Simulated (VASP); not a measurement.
# AlSi2N (P3m1) in VASP: notebook

Runs on AlSi2N. Level: PBE. Tasks: single point.

Program: VASP 6.6.1. These are calculated values, not measurements. Logs are shortened: lines on timing, memory, paths and dates and some standing lists are left out, and cuts for length are marked.

## Step 1: The cell of the first run

The structure is trigonal, space group P3m1 (No. 156). Conventional cell: a = 3.494 Å, b = 3.494 Å, c = 5.841 Å, α = 90.00°, β = 90.00°, γ = 120.00°. Within 2.7 Å of Al (site symmetry 3m) lie 3 N at 2.08 Å and 1 Si at 2.50 Å. Within 2.4 Å of Si (site symmetry 3m) lie 1 N at 1.83 Å and 3 Si at 2.26 Å. Within 3.0 Å of Si (site symmetry 3m) lie 3 Si at 2.26 Å and 1 Al at 2.50 Å. Within 2.4 Å of N (site symmetry 3m) lie 1 Si at 1.83 Å and 3 Al at 2.08 Å.

## Step 2: Single point, PBE

File INCAR:

```
  ALGO = Normal
  EDIFF = 1E-6
  ENCUT = 600
  GGA = PE
  GGA_COMPAT = F
  ISIF = 2
  ISMEAR = 0
  LASPH = T
  LCHARG = T
  LELF = T
  LREAL = F
  LVHAR = T
  LWAVE = F
  NBANDS = 16
  NELM = 120
  PREC = Accurate
  SIGMA = 0.1
```

File KPOINTS:

```
k-points
0
Gamma
  6 6 4
```

File POSCAR:

```
AlSi2N
1.0
    3.4937135024      0.0000000000      0.0000000000
   -1.7468567512      3.0256446467      0.0000000000
    0.0000000000      0.0000000000      5.8407071455
Al Si N
1 2 1
Direct
    0.3333333333      0.6666666667      0.9508868055
    0.6666666667      0.3333333333      0.5536057377
    0.3333333333      0.6666666667      0.3790300291
    0.6666666667      0.3333333333      0.8664774277
```

Potentials or basis: VASP PAW PBE potentials, release 64 (Al, Si, N).

On the command line:

```console
$ cat potpaw_PBE.64/Al/POTCAR potpaw_PBE.64/Si/POTCAR potpaw_PBE.64/N/POTCAR > POTCAR
$ mpirun -np 1 vasp_std > vasp.out
```

OUTCAR:

```text
EDIFF = 1E-6
   ENCUT = 600
   GGA = PE
   ISIF = 2
   ISMEAR = 0
   LASPH = T
   LREAL = F
   NELM = 120
   PREC = Accurate

 ion  position               nearest neighbor table
   1  0.333  0.667  0.951-   4 2.08   4 2.08   4 2.08   3 2.50   2 3.07   2 3.07   2 3.07
   2  0.667  0.333  0.554-   4 1.83   3 2.26   3 2.26   3 2.26   1 3.07   1 3.07   1 3.07
   3  0.333  0.667  0.379-   2 2.26   2 2.26   2 2.26   1 2.50
   4  0.667  0.333  0.866-   2 1.83   1 2.08   1 2.08   1 2.08

  LATTYP: Found a hexagonal cell.
 ALAT       =     3.4937135024
 C/A-ratio  =     1.6717762179

  Lattice vectors:

 A1 = (   3.4937135024,   0.0000000000,   0.0000000000)
 A2 = (  -1.7468567512,   3.0256446467,   0.0000000000)
 A3 = (   0.0000000000,   0.0000000000,   5.8407071455)

Analysis of symmetry for initial positions (statically):
=====================================================================
 Subroutine PRICEL returns:
 Original cell was already a primitive cell.

 Routine SETGRP: Setting up the symmetry group for a
 hexagonal supercell.

 Subroutine GETGRP returns: Found  6 space group operations
 (whereof  6 operations were pure point group operations)
 out of a pool of 24 trial point group operations.

The static configuration has the point symmetry C_3v.

Analysis of symmetry for dynamics (positions and initial velocities):
=====================================================================
 Subroutine PRICEL returns:
 Original cell was already a primitive cell.

 Routine SETGRP: Setting up the symmetry group for a
 hexagonal supercell.

 Subroutine GETGRP returns: Found  6 space group operations
 (whereof  6 operations were pure point group operations)
 out of a pool of 24 trial point group operations.

The dynamic configuration has the point symmetry C_3v.

 Subroutine INISYM returns: Found  6 space group operations
 (whereof  6 operations are pure point group operations),
 and found     1 'primitive' translations

----------------------------------------------------------------------------------------

                                     Primitive cell

  volume of cell :      61.7406

[... 86 lines left out ...]
   LNONCOLLINEAR =      F non collinear calculations
   LSORBIT =      F    spin-orbit coupling
   LASPH  =      T    aspherical Exc in radial PAW
   ENCUT  =  600.0 eV  44.10 Ry    6.64 a.u.   6.98  6.98 11.67*2*pi/ulx,y,z
   NELM   =    120;   NELMIN=  2; NELMDL= -5     # of ELM steps
   EDIFF  = 0.1E-05   stopping-criterion for ELM
   LREAL  =      F    real-space projection
   EDIFFG = 0.1E-04   stopping-criterion for IOM
   NSW    =      0    number of steps for IOM
   IBRION =     -1    ionic relax: 0-MD 1-quasi-New 2-CG
   NFREE  =      0    steps in history (QN), initial steepest desc. (CG)
   ISIF   =      2    stress and relaxation
   ISYM   =      2    0-nonsym 1-usesym 2-fastsym
   POTIM  = 0.5000    time-step for ionic-motion
   TEBEG  =    0.0;   TEEND  =   0.0 temperature during run
   PSTRESS=    0.0 pullay stress
   NELECT =      16.0000    total number of electrons
   NUPDOWN=      -1.0000    fix difference up-down
   EMIN   =  10.00;   EMAX   =-10.00  energy-range for DOS
   EFERMI =   0.00;   METHOD = LEGACY
   ISMEAR =     0;   SIGMA  =   0.10  broadening in eV -4-tet -1-fermi 0-gaus
   EFERMI_NEDOS =   21; number of points for ismear=-14 and -15
   IALGO  =     38    algorithm
   IMIX   =      4    mixing-type and parameters
     AMIX     =   0.40;   BMIX     =  1.00
     AMIX_MAG =   1.60;   BMIX_MAG =  1.00
  volume/ion in A,a.u.               =      15.44       104.16
  Fermi-wavevector in a.u.,A,eV,Ry     =   1.043737  1.972378 14.822023  1.089388
  Thomas-Fermi vector in A             =   2.178460
   LORBIT       =      0    0 simple, 1 ext, 2 COOP (PROOUT), +10 PAW based schemes
   GGA     = PE    functional components
   LHFCALC =     F    Hartree Fock is set to
   AEXX    =    0.0000 exact exchange contribution
   IVDW    =     0    specifies the selected vdW correction
   LEPSILON=     F    determine dielectric tensor
   LRPA    =     F    only Hartree local field effects (RPA)
 non-spin polarized calculation
 Gauss-broadening in eV      SIGMA  =   0.10
  energy-cutoff  :      600.00
  volume of cell :       61.74
 maximum number of plane-waves:      2073
   NGX = 13   NGY = 13   NGZ = 23

 number of electron      16.0000000 magnetization

 Free energy of the ion-electron system (eV)
  ---------------------------------------------------
  ext. energy  EPLUGINS =         0.00000000
  ---------------------------------------------------
  free energy    TOTEN  =       -24.01391310 eV

  energy without entropy =      -24.01210182  energy(sigma->0) =      -24.01300746

 E-fermi :   7.4223     XC(G=0):  -9.9395

 val. band max:        7.3495679279   @ k =   0.0000   0.0000   0.2500
 cond. band min:       7.5880299476   @ k =   0.0000   0.0000   0.5000
 fundamental gap:      0.2384620197
 Fermi energy:         7.4223273408

 k-point     1 :       0.0000    0.0000    0.0000
  band No.  band energies     occupation
      1      -9.5469      2.00000
      2      -4.3769      2.00000
      3      -0.8235      2.00000
      4       3.1547      2.00000
      5       3.1547      2.00000
      6       5.1217      2.00000
[... 433 lines left out ...]
      3      -0.9130      2.00000
      4       0.0763      2.00000
      5       0.7683      2.00000
      6       2.6133      2.00000
[... 8 lines left out ...]
     15      15.2859      0.00000
     16      15.7465      0.00000

------------------------ aborting loop because EDIFF is reached ----------------------------------------

  FORCE on cell =-STRESS in cart. coord.  units (eV):
  Direction    XX          YY          ZZ          XY          YZ          ZX
  --------------------------------------------------------------------------------------
  -------------------------------------------------------------------------------------
  Total       -0.0379626     -0.0379626      0.0237452      0.0000000      0.0000000      0.0000000
  in kB       -0.9851346     -0.9851346      0.6161924      0.0000000      0.0000000      0.0000000
  external PRESSURE =      -0.4513589 kB  Pullay stress =       0.0000000 kB

 VOLUME and BASIS-vectors are now :
 -----------------------------------------------------------------------------
  energy-cutoff  :      600.00
  volume of cell :       61.74
      direct lattice vectors                 reciprocal lattice vectors
     3.493713502  0.000000000  0.000000000     0.286228393  0.165254040  0.000000000
    -1.746856751  3.025644647  0.000000000     0.000000000  0.330508079  0.000000000
     0.000000000  0.000000000  5.840707145     0.000000000  0.000000000  0.171212145

 POSITION                                       TOTAL-FORCE (eV/Angst)
 -----------------------------------------------------------------------------------
     -0.00000      2.01710      5.55385        -0.000000      0.000000     -0.019877
      1.74686      1.00855      3.23345        -0.000000     -0.000000      0.114411
     -0.00000      2.01710      2.21380         0.000000      0.000000     -0.089016
      1.74686      1.00855      5.06084         0.000000      0.000000     -0.005517
 -----------------------------------------------------------------------------------
    total drift:                               -0.000000      0.000000      0.000079

  FREE ENERGIE OF THE ION-ELECTRON SYSTEM (eV)
  ---------------------------------------------------
  free  energy   TOTEN  =       -24.0139131010 eV

  energy  without entropy=      -24.0121018218  energy(sigma->0) =      -24.01300746
```

stdout:

```text
POSCAR found type information on POSCAR AlSiN
 POSCAR found :  3 types and       4 ions
 scaLAPACK will be used
 LDA part: xc-table for (Slater+PW92), standard interpolation
 POSCAR, INCAR and KPOINTS ok, starting setup
 FFT: planning ... GRIDC
 FFT: planning ... GRID_SOFT
 FFT: planning ... GRID
 WAVECAR not read
 entering main loop
```

Run time: 48 s. Hardware: 1 thread of Intel Xeon 8259CL, shared host; peak memory 0.19 GiB.

Results:

```
Free energy            : -24.0139 eV
Pressure               : 0.0 GPa
Largest force          : 0.114 eV/Å
Band gap on the k mesh : zero (bands 8 and 9 overlap by 0.38 eV)
```

Forces on the atoms (eV/Å):
```
Al   0.000  0.000 -0.020
Si   0.000  0.000  0.114
Si   0.000  0.000 -0.089
N    0.000  0.000 -0.006
```

Stress tensor (GPa, compression positive):
```
-0.10  0.00  0.00
 0.00 -0.10  0.00
 0.00  0.00  0.06
```

Caveat: semilocal functionals underestimate gaps, and a narrow one can read as zero.

## Step 3: Single point, PBE

This run uses another cell than the first one, of 15.38 Å³/atom.

File INCAR:

```
SYSTEM = AlSi2N
PREC = Accurate
ENCUT = 600
EDIFF = 1E-6
ISMEAR = 0
SIGMA = 0.2
LREAL = .FALSE.
LASPH = .TRUE.
NELM = 120
ALGO = Normal
ISIF = 2
LWAVE = .FALSE.
LCHARG = .TRUE.
GGA = PE
LELF = .TRUE.
LVHAR = .TRUE.
NBANDS = 16
GGA_COMPAT = .FALSE.
```

File KPOINTS:

```
regular mesh
0
G
  6 6 5
  0 0 0
```

File POSCAR:

```
AlSi2N
1.0
    3.4926435321      0.0000000026      0.0000000000
   -1.7463217682      3.0247180239      0.0000000000
    0.0000000000      0.0000000000      5.8247460497
Al Si N
1 2 1
Direct
    0.3333333333      0.6666666667      0.6609971037
    0.3333333333      0.6666666667      0.0891289529
    0.0000000000      0.0000000000      0.2645664222
    0.0000000000      0.0000000000      0.5777388911
```

Potentials or basis: VASP PAW PBE potentials, release 64 (Al, Si, N).

On the command line:

```console
$ cat potpaw_PBE.64/Al/POTCAR potpaw_PBE.64/Si/POTCAR potpaw_PBE.64/N/POTCAR > POTCAR
$ mpirun -np 1 vasp_std > vasp.out
```

It took 54 s on 1 thread of Intel Xeon 8259CL, shared host; peak memory 0.19 GiB.

It converged, with:

| Quantity | Value |
| --- | --- |
| Free energy | -24.0167 eV |
| Pressure | 0.1 GPa |
| Largest force | 0.030 eV/Å |
| Band gap on the k mesh | zero (bands 8 and 9 overlap by 0.41 eV) |

Forces in eV/Å, atoms in the order of the input:
```
Al   0.000  0.000  0.030
Si   0.000  0.000 -0.016
Si   0.000  0.000 -0.020
N    0.000  0.000  0.006
```

Stress tensor (GPa, compression positive):
```
-0.11  0.00  0.00
 0.00 -0.11  0.00
 0.00  0.00  0.59
```

Levels at points of the mesh, in eV from the Fermi level:
```
           k point  band 5  band 6  band 7  band 8  band 9  band 10  band 11  band 12
(0.00, 0.00, 0.00)   -4.35   -2.33   -1.27    0.28    0.28     3.41     3.41     4.58
(0.50, 0.00, 0.00)   -5.89   -5.14   -3.57   -1.57    0.32     1.57     2.96     4.29
```

Caveat: semilocal functionals underestimate gaps, and a narrow one can read as zero.

## Step 4: Single point, PBE

File INCAR:

```
PREC = Accurate
ENCUT = 600
EDIFF = 1E-6
ISMEAR = 0
SIGMA = 0.2
LREAL = False
LASPH = True
NELM = 120
ALGO = Normal
ISIF = 2
LWAVE = False
LCHARG = True
GGA = PE
LELF = True
LVHAR = True
NBANDS = 16
GGA_COMPAT = False
```

File KPOINTS:

```
Automatic mesh
0
Gamma
  7 7 4
```

File POSCAR:

```
AlSi2N
1.0
    3.4937135024      0.0000000000      0.0000000000
   -1.7468567512      3.0256446467      0.0000000000
    0.0000000000      0.0000000000      5.8407071455
Al Si N
1 2 1
Direct
    0.3333333333      0.6666666667     -0.0491131945
    0.6666666667      0.3333333333      0.5536057377
    0.3333333333      0.6666666667      0.3790300291
    0.6666666667      0.3333333333      0.8664774277
```

On the command line:

```console
$ cat potpaw_PBE.64/Al/POTCAR potpaw_PBE.64/Si/POTCAR potpaw_PBE.64/N/POTCAR > POTCAR
$ mpirun -np 1 vasp_std > vasp.out
```

It took 54 s on 1 thread of Intel Xeon 8259CL, shared host; peak memory 0.2 GiB.

Results (log left out):

- Free energy: -24.0339 eV
- Pressure: -0.2 GPa
- Largest force: 0.032 eV/Å
- Band gap on the k mesh: zero (bands 8 and 9 overlap by 0.56 eV)

Forces in eV/Å, atoms in the order of the input:
```
Al   0.000  0.000  0.014
Si   0.000  0.000 -0.004
Si   0.000  0.000 -0.032
N    0.000  0.000  0.022
```

Stress tensor (GPa, compression positive):
```
-0.17  0.00  0.00
 0.00 -0.17  0.00
 0.00  0.00 -0.30
```

Levels at points of the mesh, in eV from the Fermi level:
| k point | band 4 | band 5 | band 6 | band 7 | band 8 | band 9 | band 10 | band 11 | band 12 | band 13 |
| --- | --- | --- | --- | --- | --- | --- | --- | --- | --- | --- |
| (0.00, 0.00, 0.00) | -4.27 | -4.27 | -2.27 | -1.21 | 0.36 | 0.36 | 3.49 | 3.49 | 4.63 | 4.83 |
| (0.00, 0.00, 0.50) | -5.34 | -4.24 | -4.24 | 0.23 | 0.23 | 0.85 | 2.54 | 3.79 | 3.79 | 5.38 |

## Step 5: Overview

```csv
cell,k mesh,smearing,gap on the mesh (eV),pressure (GPa),largest force (eV/Å)
"a = 3.494, b = 3.494, c = 5.841 Å, angles 90.0, 90.0, 120.0°, 4 atoms, atomic positions A",6 × 6 × 4,gaussian 0.1 eV,none,0.0,0.11
"a = 3.493, b = 3.493, c = 5.825 Å, angles 90.0, 90.0, 120.0°, 4 atoms, atomic positions B",6 × 6 × 5,gaussian 0.2 eV,none,0.1,0.03
"a = 3.494, b = 3.494, c = 5.841 Å, angles 90.0, 90.0, 120.0°, 4 atoms, atomic positions A",7 × 7 × 4,gaussian 0.2 eV,none,-0.2,0.03
```

Alike in all rows: task single point; level PBE; potentials or basis VASP PAW PBE potentials, release 64 (Al, Si, N); no spin polarisation; cutoff (eV) 600.

Caveats: semilocal functionals underestimate gaps, and a narrow one can read as zero (at least some runs).

Total energies depend on the potentials used, so only differences within one code and one set of settings carry meaning.

The gap in the log of VASP goes by the Fermi energy; the results here count the filled bands.